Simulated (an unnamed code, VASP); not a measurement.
CsH3 in VASP and in the unnamed code

The input INCAR:

```
SYSTEM = CsH3
ALGO     = Normal         ! electronic algorithm
EDIFF    = 1E-7           ! SCF threshold, eV
ENCUT    = 520            ! plane-wave cutoff, eV
GGA      = PE             ! functional
ISIF     = 2              ! what is computed and relaxed
ISMEAR   = 0              ! smearing method
LASPH    = .TRUE.         ! aspherical terms in the spheres
LCHARG   = .FALSE.        ! write CHGCAR
LREAL    = .FALSE.        ! projectors in reciprocal space
LWAVE    = .FALSE.        ! write WAVECAR
NBANDS   = 14             ! bands
NELM     = 60             ! most SCF steps
PREC     = Accurate       ! precision mode
SIGMA    = 0.1            ! smearing width, eV
```

File KPOINTS:

```
k-points
0
G
  6 6 4
  0 0 0
```

POSCAR

```
CsH3
1.0
    4.2149975600      0.0000000000      0.0000000000
   -2.1074987800      3.6502949600      0.0000000000
    0.0000000000      0.0000000000      4.7745950300
Cs H
1 3
Direct
    0.3333333300      0.6666666700      0.0000000000
    0.0000000000      0.0000000000      0.6681905900
    0.0000000000      0.0000000000      0.3318094100
    0.3333333300      0.6666666700      0.5000000000
```

Input for the unnamed code:

```yaml
crystal:
  lattice:
    - [4.21499756, 0.0, 0.0]
    - [-2.10749878, 3.65029496, 0.0]
    - [0.0, 0.0, 4.77459503]
  atoms:
    - { symbol: Cs, position: [0.33333333, 0.66666667, 0.0] }
    - { symbol: H, position: [0.0, 0.0, 0.66819059] }
    - { symbol: H, position: [0.0, 0.0, 0.33180941] }
    - { symbol: H, position: [0.33333333, 0.66666667, 0.5] }
basis:
  ecutwfc: 420
kpoints:
  mp_grid: { grid: [6, 6, 4] }
hamiltonian:
  xc: pbe
scf:
  occupations: { method: gaussian, width: 0.1 }
  lower_state_search: "off"
output:
  forces: true
  stress: true
  eigenvalues: true
```

Alike in both runs: task single point; functional PBE; k mesh 6 × 6 × 4; occupations gaussian, width 0.1 eV; no spin polarisation.

```csv
,VASP,unnamed code
version,VASP 6.6.1,unnamed code
potentials or method,"VASP PAW PBE potentials, release 64 (Cs_sv, H)","scalar-relativistic, plane waves, PAW"
plane-wave cutoff (eV),520,420
valence electrons in the cell,12,12
```

The unnamed code gave:

| Quantity | Value |
| --- | --- |
| gap on the k mesh at the Fermi level (eV) | none |
| pressure (GPa) | 0.6 |
| traceless stress, the component that is largest in VASP (GPa) | -7.56 |
| rms of the force components (eV/Å) | 0.810 |

What did VASP give for the same quantities?

gap on the k mesh at the Fermi level (eV): none; pressure (GPa): 0.7; traceless stress, the component that is largest in VASP (GPa): -7.48; rms of the force components (eV/Å): 0.810.

Atom by atom the forces differ by 0.000 eV/Å (rms over components). A gap of «none» marks a metal or a gap that the smearing closes.

Neither program's run includes spin-orbit coupling.

Time and hardware:

|  | VASP | unnamed code |
| --- | --- | --- |
| wall time | not given | 2 s |
| run on | 1 core | 1 thread |
| processor | AMD EPYC 7R43 (Zen 3) | Arm Neoverse V2 |
| launch command | `mpirun -np 1 vasp_std > vasp.out` | `dft run input.yaml --threads 1 --pin off --max-ram 2048MiB --backend cpu --events-out ev --progress --plain --runs-dir out` |

Each run was timed once on a host shared with other jobs, which can slow it. A run may also have computed things that aren't shown. The unnamed code was a development build.
